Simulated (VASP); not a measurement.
# Cu (P6_3/mmc) in VASP: a series of runs

Cu is run at these levels: PBEsol; tasks: single point.

All numbers are computed with VASP 6.6.1; they aren't measurements. Logs are shortened: lines on timing, memory, paths and dates and some standing lists are left out, and cuts for length are marked.

## 1. The cell of the first run

The structure is hexagonal, space group P6_3/mmc (No. 194). Conventional cell: a = 2.366 Å, b = 2.366 Å, c = 3.873 Å, α = 90.00°, β = 90.00°, γ = 120.00°. Cu (site symmetry -6m2) has 12 Cu at 2.37 Å within 3.1 Å.

This isn't the form of Cu at room conditions, which is fcc.

## 2. Single point, PBEsol

File INCAR:

```
  PREC = Accurate
  ENCUT = 520
  EDIFF = 1E-7
  ISMEAR = 0
  SIGMA = 0.1
  LREAL = F
  LASPH = T
  NELM = 60
  ALGO = Fast
  ISIF = 2
  LWAVE = F
  LCHARG = F
  GGA = PS
  NBANDS = 18
```

File KPOINTS:

```
Automatic mesh
0
Gamma
  24 24 12
```

File POSCAR:

```
Cu
1.0
    2.3657113621      0.0000000000      0.0000000000
   -1.1828556810      2.0487661376      0.0000000000
    0.0000000000      0.0000000000      3.8728422174
Cu
2
Direct
    0.3333333333      0.6666666667      0.2500000000
    0.6666666667      0.3333333333      0.7500000000
```

Potentials or basis: VASP PAW PBE potentials, release 64 (Cu).

Command:

```sh
cat potpaw_PBE.64/Cu/POTCAR > POTCAR
mpirun -np 1 vasp_std > vasp.out
```

OUTCAR:

```text
PREC = Accurate
   ENCUT = 520
   EDIFF = 1E-7
   ISMEAR = 0
   LREAL = F
   LASPH = T
   NELM = 60
   ISIF = 2
   GGA = PS

 ion  position               nearest neighbor table
   1  0.333  0.667  0.250-   2 2.37   2 2.37   2 2.37   2 2.37   2 2.37   2 2.37
   2  0.667  0.333  0.750-   1 2.37   1 2.37   1 2.37   1 2.37   1 2.37   1 2.37

  LATTYP: Found a hexagonal cell.
 ALAT       =     2.3657113621
 C/A-ratio  =     1.6370730088

  Lattice vectors:

 A1 = (   2.3657113621,   0.0000000000,   0.0000000000)
 A2 = (  -1.1828556810,   2.0487661376,   0.0000000000)
 A3 = (   0.0000000000,   0.0000000000,   3.8728422174)

Analysis of symmetry for initial positions (statically):
=====================================================================
 Subroutine PRICEL returns:
 Original cell was already a primitive cell.

 Routine SETGRP: Setting up the symmetry group for a
 hexagonal supercell.

 Subroutine GETGRP returns: Found 24 space group operations
 (whereof 12 operations were pure point group operations)
 out of a pool of 24 trial point group operations.

The static configuration has the point symmetry D_3d.
 The point group associated with its full space group is D_6h.

Analysis of symmetry for dynamics (positions and initial velocities):
=====================================================================
 Subroutine PRICEL returns:
 Original cell was already a primitive cell.

 Routine SETGRP: Setting up the symmetry group for a
 hexagonal supercell.

 Subroutine GETGRP returns: Found 24 space group operations
 (whereof 12 operations were pure point group operations)
 out of a pool of 24 trial point group operations.

The dynamic configuration has the point symmetry D_3d.
 The point group associated with its full space group is D_6h.

 Subroutine INISYM returns: Found 24 space group operations
 (whereof 12 operations are pure point group operations),
 and found     1 'primitive' translations

----------------------------------------------------------------------------------------

                                     Primitive cell

  volume of cell :      18.7709

  direct lattice vectors                    reciprocal lattice vectors
     2.365711362  0.000000000  0.000000000     0.422705836  0.244049328  0.000000000
    -1.182855681  2.048766138  0.000000000     0.000000000  0.488098657  0.000000000
     0.000000000  0.000000000  3.872842217     0.000000000  0.000000000  0.258208299

  length of vectors
     2.365711362  2.365711362  3.872842217     0.488098657  0.488098657  0.258208299

  position of ions in fractional coordinates (direct lattice)
     0.333333333  0.666666667  0.250000000
     0.666666667  0.333333333  0.750000000

  ion indices of the primitive-cell ions
   primitive index   ion index
                 1           1
                 2           2

----------------------------------------------------------------------------------------

 KPOINTS: Automatic mesh

Automatic generation of k-mesh.
 Grid dimensions read from file:
 generate k-points for:   24   24   12

 Generating k-lattice:

  Cartesian coordinates                     Fractional coordinates (reciprocal lattice)
     0.017612743  0.010168722  0.000000000     0.041666667  0.000000000  0.000000000
     0.000000000  0.020337444  0.000000000     0.000000000  0.041666667  0.000000000
     0.000000000  0.000000000  0.021517358     0.000000000  0.000000000  0.083333333

  Length of vectors
     0.020337444  0.020337444  0.021517358

  Shift w.r.t. Gamma in fractional coordinates (k-lattice)
     0.000000000  0.000000000  0.000000000

 Subroutine IBZKPT returns following result:
 ===========================================

 Found    427 irreducible k-points:

 Following reciprocal coordinates:
            Coordinates               Weight
  0.000000  0.000000  0.000000      1.000000
  0.041667 -0.000000  0.000000      6.000000
  0.083333  0.000000  0.000000      6.000000
  0.125000 -0.000000  0.000000      6.000000
  0.166667  0.000000  0.000000      6.000000
  0.208333 -0.000000  0.000000      6.000000
[... 16 lines left out ...]
  0.416667  0.041667  0.000000     12.000000
  0.458333  0.041667  0.000000     12.000000
 [... further k-points ...]
   k-points           NKPTS =    427   k-points in BZ     NKDIM =    427   number of bands    NBANDS=     18
   number of dos      NEDOS =    301   number of ions     NIONS =      2
   total plane-waves  NPLWV =   9720
   dimension x,y,z NGX =    18 NGY =   18 NGZ =   30
   dimension x,y,z NGXF=    36 NGYF=   36 NGZF=   60
   ions per type =               2
   NGX,Y,Z   is equivalent  to a cutoff of  12.65, 12.65, 12.88 a.u.
   NGXF,Y,Z  is equivalent  to a cutoff of  25.30, 25.30, 25.76 a.u.
 SYSTEM =  unknown system
   PREC   = accura    normal or accurate (medium, high low for compatibility)
   ISTART =      0    job   : 0-new  1-cont  2-samecut
   ICHARG =      2    charge: 1-file 2-atom 10-const
   ISPIN  =      1    spin polarized calculation?
   LNONCOLLINEAR =      F non collinear calculations
   LSORBIT =      F    spin-orbit coupling
   LASPH  =      T    aspherical Exc in radial PAW
   ENCUT  =  520.0 eV  38.22 Ry    6.18 a.u.   4.40  4.40  7.20*2*pi/ulx,y,z
   NELM   =     60;   NELMIN=  2; NELMDL= -5     # of ELM steps
   EDIFF  = 0.1E-06   stopping-criterion for ELM
   LREAL  =      F    real-space projection
   EDIFFG = 0.1E-05   stopping-criterion for IOM
   NSW    =      0    number of steps for IOM
   IBRION =     -1    ionic relax: 0-MD 1-quasi-New 2-CG
   NFREE  =      0    steps in history (QN), initial steepest desc. (CG)
   ISIF   =      2    stress and relaxation
   ISYM   =      2    0-nonsym 1-usesym 2-fastsym
   POTIM  = 0.5000    time-step for ionic-motion
   TEBEG  =    0.0;   TEEND  =   0.0 temperature during run
   PSTRESS=    0.0 pullay stress
   NELECT =      22.0000    total number of electrons
   NUPDOWN=      -1.0000    fix difference up-down
   EMIN   =  10.00;   EMAX   =-10.00  energy-range for DOS
   EFERMI =   0.00;   METHOD = LEGACY
   ISMEAR =     0;   SIGMA  =   0.10  broadening in eV -4-tet -1-fermi 0-gaus
   EFERMI_NEDOS =   21; number of points for ismear=-14 and -15
   IALGO  =     68    algorithm
   IMIX   =      4    mixing-type and parameters
     AMIX     =   0.40;   BMIX     =  1.00
     AMIX_MAG =   1.60;   BMIX_MAG =  1.00
  volume/ion in A,a.u.               =       9.39        63.34
  Fermi-wavevector in a.u.,A,eV,Ry     =   1.726054  3.261769 40.535332  2.979263
  Thomas-Fermi vector in A             =   2.801439
   LORBIT       =      0    0 simple, 1 ext, 2 COOP (PROOUT), +10 PAW based schemes
   GGA     = PS    functional components
   LHFCALC =     F    Hartree Fock is set to
   AEXX    =    0.0000 exact exchange contribution
   IVDW    =     0    specifies the selected vdW correction
   LEPSILON=     F    determine dielectric tensor
   LRPA    =     F    only Hartree local field effects (RPA)
 non-spin polarized calculation
 RMM-DIIS sequential band-by-band and
 Gauss-broadening in eV      SIGMA  =   0.10
  energy-cutoff  :      520.00
  volume of cell :       18.77
 maximum number of plane-waves:       537
 NGX is ok and might be reduce to    18

 number of electron      21.9999987 magnetization

 Free energy of the ion-electron system (eV)
  ---------------------------------------------------
  ext. energy  EPLUGINS =         0.00000000
  ---------------------------------------------------
  free energy    TOTEN  =        -8.07843825 eV

  energy without entropy =       -8.07574108  energy(sigma->0) =       -8.07708967

 E-fermi :  10.6109     XC(G=0): -14.3090

 val. band max:       10.5947563776   @ k =   0.1667   0.1667   0.3333
 cond. band min:      10.6125300409   @ k =   0.2083   0.1250   0.3333
 fundamental gap:      0.0177736633
 Fermi energy:        10.6108876296

 k-point     1 :       0.0000    0.0000    0.0000
  band No.  band energies     occupation
      1      -0.6796      2.00000
      2       4.0219      2.00000
      3       6.7433      2.00000
      4       6.8361      2.00000
      5       6.8361      2.00000
      6       7.1371      2.00000
[... 10 lines left out ...]
     17      37.0479      0.00000
     18      37.0815      0.00000

 k-point     2 :       0.0417   -0.0000    0.0000
  band No.  band energies     occupation
      1      -0.6129      2.00000
      2       4.0634      2.00000
      3       6.6836      2.00000
      4       6.8652      2.00000
      5       6.8875      2.00000
      6       7.1214      2.00000
[... 10 lines left out ...]
     17      37.0811      0.00000
     18      37.4537      0.00000

 k-point     3 :       0.0833    0.0000    0.0000
  band No.  band energies     occupation
      1      -0.4139      2.00000
      2       4.1837      2.00000
      3       6.5757      2.00000
      4       6.9511      2.00000
      5       6.9666      2.00000
      6       7.0841      2.00000
[... 10 lines left out ...]
     17      37.1292      0.00000
     18      38.0001      0.00000

 k-point     4 :       0.1250   -0.0000    0.0000
  band No.  band energies     occupation
      1      -0.0869      2.00000
      2       4.3685      2.00000
      3       6.4447      2.00000
      4       6.9179      2.00000
      5       6.9688      2.00000
      6       7.0901      2.00000
[... 375 lines left out ...]
      4       6.2978      2.00000
      5       6.7730      2.00000
      6       6.9342      2.00000
[... 10 lines left out ...]
     17      26.6086      0.00000
     18      33.9897      0.00000

 k-point    23 :       0.4167    0.0417    0.0000
  band No.  band energies     occupation
      1       4.2109      2.00000
      2       4.6992      2.00000
      3       4.9358      2.00000
      4       6.4698      2.00000
      5       6.7396      2.00000
      6       6.8723      2.00000
[... 10 lines left out ...]
     17      25.5908      0.00000
     18      33.7430      0.00000

 k-point    24 :       0.4583    0.0417    0.0000
  band No.  band energies     occupation
      1       4.4072      2.00000
      2       4.6166      2.00000
      3       4.8888      2.00000
      4       6.5951      2.00000
      5       6.7245      2.00000
      6       6.8382      2.00000
[... 10 lines left out ...]
     17      25.2442      0.00000
     18      33.5891      0.00000

 [... further k-points ...]

------------------------ aborting loop because EDIFF is reached ----------------------------------------

  FORCE on cell =-STRESS in cart. coord.  units (eV):
  Direction    XX          YY          ZZ          XY          YZ          ZX
  --------------------------------------------------------------------------------------
  -------------------------------------------------------------------------------------
  Total        5.9509767      5.9509767      5.9490957      0.0000000      0.0000000      0.0000000
  in kB      507.9428921    507.9428921    507.7823379      0.0000000      0.0000000      0.0000000
  external PRESSURE =     507.8893740 kB  Pullay stress =       0.0000000 kB

 VOLUME and BASIS-vectors are now :
 -----------------------------------------------------------------------------
  energy-cutoff  :      520.00
  volume of cell :       18.77
      direct lattice vectors                 reciprocal lattice vectors
     2.365711362  0.000000000  0.000000000     0.422705836  0.244049328  0.000000000
    -1.182855681  2.048766138  0.000000000     0.000000000  0.488098657  0.000000000
     0.000000000  0.000000000  3.872842217     0.000000000  0.000000000  0.258208299

 POSITION                                       TOTAL-FORCE (eV/Angst)
 -----------------------------------------------------------------------------------
     -0.00000      1.36584      0.96821         0.000000     -0.000000     -0.000000
      1.18286      0.68292      2.90463        -0.000000      0.000000      0.000000
 -----------------------------------------------------------------------------------
    total drift:                                0.000000     -0.000000      0.000000

  FREE ENERGIE OF THE ION-ELECTRON SYSTEM (eV)
  ---------------------------------------------------
  free  energy   TOTEN  =        -8.0784382529 eV

  energy  without entropy=       -8.0757410794  energy(sigma->0) =       -8.07708967
```

Run time: 3.2 min. Hardware: 1 thread of Intel Xeon Platinum 8259CL at 2.50GHz (Skylake/Cascade Lake), shared host; peak memory 0.23 GiB.

Results:

```
Free energy            : -8.0784 eV
Pressure               : 50.8 GPa
Band gap on the k mesh : zero (bands 11 and 12 overlap by 7.00 eV)
```

Levels at points of the mesh, in eV from the Fermi level:
| k point | band 8 | band 9 | band 10 | band 11 | band 12 | band 13 | band 14 | band 15 |
| --- | --- | --- | --- | --- | --- | --- | --- | --- |
| (0.00, 0.00, 0.00) | -3.05 | -3.05 | -2.00 | -2.00 | -1.79 | 5.02 | 23.20 | 25.52 |
| (0.50, 0.00, 0.00) | -1.86 | -1.80 | -1.72 | 0.01 | 2.08 | 8.89 | 9.59 | 12.19 |
| (0.00, 0.00, 0.50) | -3.83 | -2.31 | -2.31 | -2.31 | -2.31 | 14.43 | 14.43 | 24.00 |
| (0.50, 0.00, 0.50) | -2.32 | -1.77 | -1.77 | 0.24 | 0.24 | 6.24 | 6.24 | 18.65 |

Caveat: the cell stands under pressure; the PAW data sets were made with another functional, which shifts forces and pressure a little.

## 3. Single point, PBEsol

This run uses another cell than the first one, of 8.61 Å³/atom.

File INCAR:

```
PREC = Accurate
ENCUT = 520
EDIFF = 1E-6
ISMEAR = 0
SIGMA = 0.1
LREAL = F
LASPH = T
NELM = 80
ALGO = Normal
ISIF = 2
LWAVE = F
LCHARG = F
GGA = PS
NBANDS = 18
```

File KPOINTS:

```
regular mesh
0
Gamma
  24 24 12
```

File POSCAR:

```
Cu
1.0
    2.2988518631      0.0000000000      0.0000000000
   -1.1494259315      1.9908641130      0.0000000000
    0.0000000000      0.0000000000      3.7639246280
Cu
2
Direct
    0.3333333333      0.6666666667      0.2500000000
    0.6666666667      0.3333333333      0.7500000000
```

Potentials or basis: VASP PAW PBE potentials, release 64 (Cu).

Command:

```sh
cat potpaw_PBE.64/Cu/POTCAR > POTCAR
mpirun -np 1 vasp_std > vasp.out
```

Wall time 1.8 min (1 thread of Intel Xeon Platinum 8259CL at 2.50GHz (Skylake/Cascade Lake), shared host); peak memory 0.22 GiB.

It converged, with:

| Quantity | Value |
| --- | --- |
| Free energy | -7.4078 eV |
| Pressure | 90.8 GPa |
| Band gap on the k mesh | zero (bands 11 and 12 overlap by 7.47 eV) |

Levels at points of the mesh, in eV from the Fermi level:
```csv
k point,band 9,band 10,band 11,band 12,band 13,band 14
"(0.00, 0.00, 0.00)",-3.36,-2.16,-2.16,-2.12,5.57,23.81
"(0.50, 0.00, 0.00)",-1.93,-1.83,0.00,2.29,9.37,10.21
"(0.00, 0.00, 0.50)",-2.51,-2.51,-2.51,-2.51,15.25,15.25
"(0.50, 0.00, 0.50)",-1.89,-1.89,0.14,0.14,6.82,6.82
```

Caveat: the cell stands under pressure; the PAW data sets were made with another functional, which shifts forces and pressure a little.
